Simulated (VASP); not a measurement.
# KScS2 (P4/mmm) in VASP: relaxation of cell and atoms with HSE06

Aim: the relaxation of cell and atoms of KScS2 with HSE06.

Program: VASP 6.6.1. These are calculated values, not measurements. Logs are shortened: lines on timing, memory, paths and dates and some standing lists are left out, and cuts for length are marked.

### 1 The cell of the first run

It takes space group P4/mmm (No. 123, tetragonal). The conventional cell has a = 4.035 Å, b = 4.035 Å, c = 5.465 Å, α = 90.00°, β = 90.00°, γ = 90.00°. K (site symmetry 4/mmm) has 6 S at 2.73 to 2.85 Å within 3.6 Å. Within 3.6 Å of S (site symmetry 4/mmm) lie 2 K at 2.73 Å and 4 Sc at 2.85 Å. Within 3.6 Å of S (site symmetry 4/mmm) lie 2 Sc at 2.73 Å and 4 K at 2.85 Å. Within 3.6 Å of Sc (site symmetry 4/mmm) lie 6 S at 2.73 to 2.85 Å.

### 2 Relaxation of cell and atoms, HSE06

POSCAR

```
KScS2
1.0
    4.0352598669      0.0000000000      0.0000000000
    0.0000000000      4.0352598669      0.0000000000
    0.0000000000      0.0000000000      5.4654930334
K S Sc
1 2 1
Direct
    0.0000000000      0.0000000000      0.0000000000
    0.0000000000      0.0000000000      0.5000000000
    0.5000000000      0.5000000000      0.0000000000
    0.5000000000      0.5000000000      0.5000000000
```

INCAR.step1

```
PREC = Accurate
ENCUT = 600
EDIFF = 1E-5
ISMEAR = -1
SIGMA = 0.02
LREAL = F
LASPH = T
NELM = 100
ALGO = Normal
LWAVE = T
LCHARG = F
GGA = PE
NBANDS = 24
KPAR = 4
```

INCAR.step2

```
PREC = Accurate
ENCUT = 600
EDIFF = 1E-7
ISMEAR = -1
SIGMA = 0.02
LREAL = F
LASPH = T
NELM = 100
ALGO = Normal
ISIF = 3
LWAVE = F
LCHARG = F
GGA = PE
LHFCALC = T
HFSCREEN = 0.2079
PRECFOCK = Normal
IBRION = 2
NSW = 80
EDIFFG = -0.005
ISTART = 1
KPAR = 4
```

KPOINTS

```
Automatic mesh
0
Gamma
  4 4 4
```

Potentials or basis: VASP PAW PBE potentials, release 64 (K_sv, S, Sc_sv).

Started as:

```
> cat potpaw_PBE.64/K_sv/POTCAR potpaw_PBE.64/S/POTCAR potpaw_PBE.64/Sc_sv/POTCAR > POTCAR
> cp INCAR.step1 INCAR
> mpirun -np 4 vasp_std > vasp.out
> cp INCAR.step2 INCAR
> mpirun -np 4 vasp_std > vasp.out
```

OUTCAR:

```text
PREC = Accurate
   ENCUT = 600
   EDIFF = 1E-7
   ISMEAR = -1
   LREAL = F
   LASPH = T
   NELM = 100
   ISIF = 3
   GGA = PE
   LHFCALC = T
   HFSCREEN = 0.2079
   PRECFOCK = Normal
   IBRION = 2
   NSW = 80
   EDIFFG = -0.005
   ISTART = 1

 ion  position               nearest neighbor table
   1  0.000  0.000  0.000-   2 2.73   2 2.73   3 2.85   3 2.85   3 2.85   3 2.85
   2  0.000  0.000  0.500-   1 2.73   1 2.73   4 2.85   4 2.85   4 2.85   4 2.85
   3  0.500  0.500  0.000-   4 2.73   4 2.73   1 2.85   1 2.85   1 2.85   1 2.85
   4  0.500  0.500  0.500-   3 2.73   3 2.73   2 2.85   2 2.85   2 2.85   2 2.85

  LATTYP: Found a simple tetragonal cell.
 ALAT       =     4.0352598669
 C/A-ratio  =     1.3544339680

  Lattice vectors:

 A1 = (   4.0352598669,   0.0000000000,   0.0000000000)
 A2 = (   0.0000000000,   4.0352598669,   0.0000000000)
 A3 = (   0.0000000000,   0.0000000000,   5.4654930334)

Analysis of symmetry for initial positions (statically):
=====================================================================
 Subroutine PRICEL returns:
 Original cell was already a primitive cell.

 Routine SETGRP: Setting up the symmetry group for a
 simple tetragonal supercell.

 Subroutine GETGRP returns: Found 16 space group operations
 (whereof 16 operations were pure point group operations)
 out of a pool of 16 trial point group operations.

The static configuration has the point symmetry D_4h.

Analysis of symmetry for dynamics (positions and initial velocities):
=====================================================================
 Subroutine PRICEL returns:
 Original cell was already a primitive cell.

 Routine SETGRP: Setting up the symmetry group for a
 simple tetragonal supercell.

 Subroutine GETGRP returns: Found 16 space group operations
 (whereof 16 operations were pure point group operations)
 out of a pool of 16 trial point group operations.

The dynamic configuration has the point symmetry D_4h.

 Subroutine INISYM returns: Found 16 space group operations
 (whereof 16 operations are pure point group operations),
 and found     1 'primitive' translations

----------------------------------------------------------------------------------------

                                     Primitive cell

  volume of cell :      88.9964

  direct lattice vectors                    reciprocal lattice vectors
     4.035259867  0.000000000  0.000000000     0.247815514  0.000000000  0.000000000
[... 79 lines left out ...]
   LSORBIT =      F    spin-orbit coupling
   LASPH  =      T    aspherical Exc in radial PAW
   ENCUT  =  600.0 eV  44.10 Ry    6.64 a.u.   8.06  8.06 10.92*2*pi/ulx,y,z
   NELM   =    100;   NELMIN=  2; NELMDL=  0     # of ELM steps
   EDIFF  = 0.1E-06   stopping-criterion for ELM
   LREAL  =      F    real-space projection
   EDIFFG = -.5E-02   stopping-criterion for IOM
   NSW    =     80    number of steps for IOM
   IBRION =      2    ionic relax: 0-MD 1-quasi-New 2-CG
   NFREE  =      1    steps in history (QN), initial steepest desc. (CG)
   ISIF   =      3    stress and relaxation
   ISYM   =      3    0-nonsym 1-usesym 2-fastsym
   POTIM  = 0.5000    time-step for ionic-motion
   TEBEG  =    0.0;   TEEND  =   0.0 temperature during run
   PSTRESS=    0.0 pullay stress
   NELECT =      32.0000    total number of electrons
   NUPDOWN=      -1.0000    fix difference up-down
   EMIN   =  10.00;   EMAX   =-10.00  energy-range for DOS
   EFERMI =   0.00;   METHOD = LEGACY
   ISMEAR =    -1;   SIGMA  =   0.02  broadening in eV -4-tet -1-fermi 0-gaus
   EFERMI_NEDOS =   21; number of points for ismear=-14 and -15
   IALGO  =     38    algorithm
   IMIX   =      1    mixing-type and parameters
     AMIX     =   0.40;   BMIX     =  1.00
     AMIX_MAG =   1.60;   BMIX_MAG =  1.00
  volume/ion in A,a.u.               =      22.25       150.14
  Fermi-wavevector in a.u.,A,eV,Ry     =   1.164128  2.199883 18.438531  1.355194
  Thomas-Fermi vector in A             =   2.300670
   LORBIT       =      0    0 simple, 1 ext, 2 COOP (PROOUT), +10 PAW based schemes
   GGA     = PE    functional components
   LHFCALC =     T    Hartree Fock is set to
   PRECFOCK=normal    Normal, Fast or Accurate (Low or Medium for compatibility)
   ENCUT4O =  -1.0   cutoff for four orbital integrals eV
   NKREDX  =     1    reduce k-point grid by
   NKREDY  =     1    reduce k-point grid by
   NKREDZ  =     1    reduce k-point grid by
   AEXX    =    0.2500 exact exchange contribution
   HFSCREEN=    0.2079 screening length (either q_TF or 0.3 A-1)
   HFSCREENC=   0.2079 screening length for correlation (either q_TF or 0.3 A-1)
   ENCUTFOCK=  -1.0 apply spherical cutoff to Coloumb kernel
   IVDW    =     0    specifies the selected vdW correction
   LEPSILON=     F    determine dielectric tensor
   LRPA    =     F    only Hartree local field effects (RPA)
 conjugate gradient relaxation of ions
 non-spin polarized calculation
  energy-cutoff  :      600.00
  volume of cell :       89.00
 maximum number of plane-waves:      3000
  NGX = 28; NGY = 28; NGZ = 36

--------------------------------------- Ionic step        1  -------------------------------------------

 number of electron      32.0000002 magnetization

 Free energy of the ion-electron system (eV)
  ---------------------------------------------------
  ext. energy  EPLUGINS =         0.00000000
  ---------------------------------------------------
  free energy    TOTEN  =       -24.42008552 eV

  energy without entropy =      -24.42008552  energy(sigma->0) =      -24.42008552

------------------------ aborting loop because EDIFF is reached ----------------------------------------

  FORCE on cell =-STRESS in cart. coord.  units (eV):
  Direction    XX          YY          ZZ          XY          YZ          ZX
  --------------------------------------------------------------------------------------
  -------------------------------------------------------------------------------------
  Total        0.0495455      0.0495455     -0.3340612      0.0000000      0.0000000     -0.0000000
  in kB        0.8919544      0.8919544     -6.0140123      0.0000000      0.0000000     -0.0000000
  external PRESSURE =      -1.4100345 kB  Pullay stress =       0.0000000 kB
[... 177 lines left out ...]
--------------------------------------- Ionic step        6  -------------------------------------------

 number of electron      32.0000002 magnetization

 Free energy of the ion-electron system (eV)
  ---------------------------------------------------
  ext. energy  EPLUGINS =         0.00000000
  ---------------------------------------------------
  free energy    TOTEN  =       -24.42063114 eV

  energy without entropy =      -24.42063114  energy(sigma->0) =      -24.42063114

 E-fermi :   2.8645     XC(G=0):  -7.8802

 val. band max:        2.4094962018   @ k =   0.0000   0.0000   0.0000
 cond. band min:       3.2914878317   @ k =   0.0000   0.0000   0.0000
 fundamental gap:      0.8819916299
 Fermi energy:         2.8645483722

 k-point     1 :       0.0000    0.0000    0.0000
  band No.  band energies     occupation
      1     -52.5884      2.00000
      2     -29.5901      2.00000
      3     -29.5901      2.00000
      4     -29.4337      2.00000
      5     -27.7350      2.00000
      6     -11.1805      2.00000
[... 434 lines left out ...]
  FREE ENERGIE OF THE ION-ELECTRON SYSTEM (eV)
  ---------------------------------------------------
  free  energy   TOTEN  =       -24.4206311388 eV

  energy  without entropy=      -24.4206311387  energy(sigma->0) =      -24.42063114

 reached required accuracy - stopping structural energy minimisation
```

OSZICAR.step1:

```text
N       E                     dE             d eps       ncg     rms          rms(c)
DAV:   1     0.352710517504E+03    0.35271E+03   -0.15918E+04   864   0.144E+03
DAV:   2     0.113465469755E+02   -0.34136E+03   -0.32225E+03   880   0.408E+02
DAV:   3    -0.234485835184E+02   -0.34795E+02   -0.33393E+02  1288   0.118E+02
DAV:   4    -0.250947175883E+02   -0.16461E+01   -0.16412E+01  1456   0.254E+01
DAV:   5    -0.251622916958E+02   -0.67574E-01   -0.67546E-01  1224   0.419E+00    0.132E+01
DAV:   6    -0.206182670898E+02    0.45440E+01   -0.67375E+00  1216   0.215E+01    0.791E+00
DAV:   7    -0.205429758778E+02    0.75291E-01   -0.85179E-01  1216   0.785E+00    0.471E+00
DAV:   8    -0.207247403371E+02   -0.18176E+00   -0.11201E+00  1176   0.121E+01    0.338E+00
DAV:   9    -0.204748024093E+02    0.24994E+00   -0.38592E-01  1176   0.857E+00    0.139E+00
DAV:  10    -0.204625055486E+02    0.12297E-01   -0.84495E-02  1240   0.292E+00    0.445E-01
DAV:  11    -0.204616168254E+02    0.88872E-03   -0.25027E-03  1184   0.324E-01    0.424E-01
DAV:  12    -0.204588746351E+02    0.27422E-02   -0.36352E-03  1272   0.751E-01    0.131E-01
DAV:  13    -0.204589464985E+02   -0.71863E-04   -0.57625E-04  1336   0.225E-01    0.426E-02
DAV:  14    -0.204589778397E+02   -0.31341E-04   -0.14108E-04  1272   0.115E-01    0.640E-02
DAV:  15    -0.204589456393E+02    0.32200E-04   -0.30162E-05   984   0.579E-02    0.208E-02
DAV:  16    -0.204589391862E+02    0.64530E-05   -0.71534E-06   824   0.304E-02
   1 F= -.20458939E+02 E0= -.20458316E+02  d E =-.124571E-02
```

It took 66 min on 4 MPI ranks of Intel Xeon 6975P-C (Granite Rapids), shared host; peak memory 0.4 GiB.

What came out:

- Free energy: -24.4206 eV
- Relaxed volume: 22.22 Å³/atom
- Relaxed cell: a = 4.039 Å, b = 4.039 Å, c = 5.450 Å, α = 90.00°, β = 90.00°, γ = 90.00°
- Space group after relaxing (to 0.1 Å): P4/mmm (No. 123)
- Energy gained by relaxing: 0.1 meV/atom
- Ionic steps: 6
- Pressure after relaxing: 0.0 GPa
- Band gap on the k mesh: 0.88 eV

The path:
| step | energy change (eV) | largest force (eV/Å) | pressure (GPa) | volume (Å³) |
| --- | --- | --- | --- | --- |
| 1 | 0.0000 | 0.0000 | -0.14 | 89.00 |
| 2 | -0.0005 | 0.0000 | 0.11 | 88.74 |
| 3 | -0.0005 | 0.0000 | 0.05 | 88.80 |
| 4 | -0.0005 | 0.0000 | 0.04 | 88.81 |
| 5 | -0.0005 | 0.0000 | 0.04 | 88.81 |
| 6 | -0.0005 | 0.0000 | -0.01 | 88.88 |

Final structure:
```cif
data_structure
_symmetry_space_group_name_H-M 'P 1'
_symmetry_Int_Tables_number 1
_cell_length_a 4.0385
_cell_length_b 4.0385
_cell_length_c 5.4495
_cell_angle_alpha 90.000
_cell_angle_beta 90.000
_cell_angle_gamma 90.000
_cell_volume 88.88
loop_
_atom_site_label
_atom_site_type_symbol
_atom_site_fract_x
_atom_site_fract_y
_atom_site_fract_z
_atom_site_occupancy
K1 K 0.00000 0.00000 0.00000 1
S1 S 0.00000 0.00000 0.50000 1
S2 S 0.50000 0.50000 0.00000 1
Sc1 Sc 0.50000 0.50000 0.50000 1
```

Caveat: the PAW data sets were made with another functional, which shifts forces and pressure a little.
